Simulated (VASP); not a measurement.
## SiO2: relaxation of shape and atoms at fixed volume with PBE

SiO2:

```
Si O
1.0
     4.13997    0.00000    0.00000
     0.00000    4.13997    0.00000
     0.00000    0.00000    2.64774
Si O
2 4
Direct
  0.00000 0.00000 0.00000
  0.50000 0.50000 0.50000
  0.30564 0.30564 0.00000
  0.19436 0.80564 0.50000
  0.69436 0.69436 0.00000
  0.80564 0.19436 0.50000
```

```
Program                : VASP 6.6.1
Task                   : relaxation of shape and atoms at fixed volume
Functional             : PBE
Potentials or basis    : VASP PAW PBE potentials, release 64 (Si, O)
Cutoff                 : 600 eV
k mesh                 : 8 × 8 × 12
Occupations            : gaussian, width 0.02 eV
Spin                   : no spin polarisation
Dipole correction      : no
Further INCAR settings : ALGO = Normal; EDIFF = 1e-07; IBRION = 2; EDIFFG = -0.01; NSW = 50; ISIF = 4
```

The energy gained by relaxing is 0.9 meV/atom and the ionic steps are 5. The pressure after relaxing is 18.7 GPa and the band gap on the k mesh is 5.98 eV.

The path:
| step | energy change (eV) | largest force (eV/Å) | pressure (GPa) | volume (Å³) |
| --- | --- | --- | --- | --- |
| 1 | 0.0000 | 0.2270 | 19.63 | 45.38 |
| 2 | -0.0040 | 0.1381 | 18.36 | 45.38 |
| 3 | -0.0048 | 0.0329 | 18.70 | 45.38 |
| 4 | -0.0051 | 0.0108 | 18.66 | 45.38 |
| 5 | -0.0051 | 0.0003 | 18.67 | 45.38 |

Final structure:
```
CELL_PARAMETERS angstrom
4.13038 0.00000 0.00000
0.00000 4.13038 0.00000
0.00000 0.00000 2.66004
ATOMIC_POSITIONS crystal
Si 0.00000 0.00000 0.00000
Si 0.50000 0.50000 0.50000
O 0.30443 0.30443 0.00000
O 0.19557 0.80443 0.50000
O 0.69557 0.69557 0.00000
O 0.80443 0.19557 0.50000
```

Levels at points of the mesh, in eV from the valence-band top:
| k point | band 12 | band 13 | band 14 | band 15 | band 16 | band 17 | band 18 | band 19 | band 20 |
| --- | --- | --- | --- | --- | --- | --- | --- | --- | --- |
| (0.00, 0.00, 0.00) | -3.25 | -2.51 | -0.91 | -0.91 | 0.00 | 5.98 | 6.70 | 8.56 | 8.56 |
| (0.50, 0.00, 0.00) | -4.04 | -2.75 | -2.75 | -1.08 | -1.08 | 8.00 | 8.00 | 9.16 | 9.16 |
| (0.50, 0.50, 0.00) | -3.39 | -2.83 | -2.83 | -2.35 | -2.35 | 7.69 | 7.69 | 10.23 | 10.23 |
| (0.00, 0.00, 0.50) | -4.79 | -3.26 | -3.26 | -2.76 | -2.76 | 9.43 | 9.43 | 12.86 | 12.86 |
| (0.50, 0.00, 0.50) | -4.16 | -2.33 | -2.33 | -1.83 | -1.83 | 9.01 | 9.01 | 10.22 | 10.22 |
| (0.50, 0.50, 0.50) | -4.56 | -1.75 | -1.75 | -1.63 | -1.63 | 7.41 | 7.41 | 11.32 | 11.32 |

Wall time 6.6 min on 1 thread of Oxide Virtual Turin-like Processor, with other jobs on the host, peak memory 0.2 GiB.

A k mesh can miss the band edges.
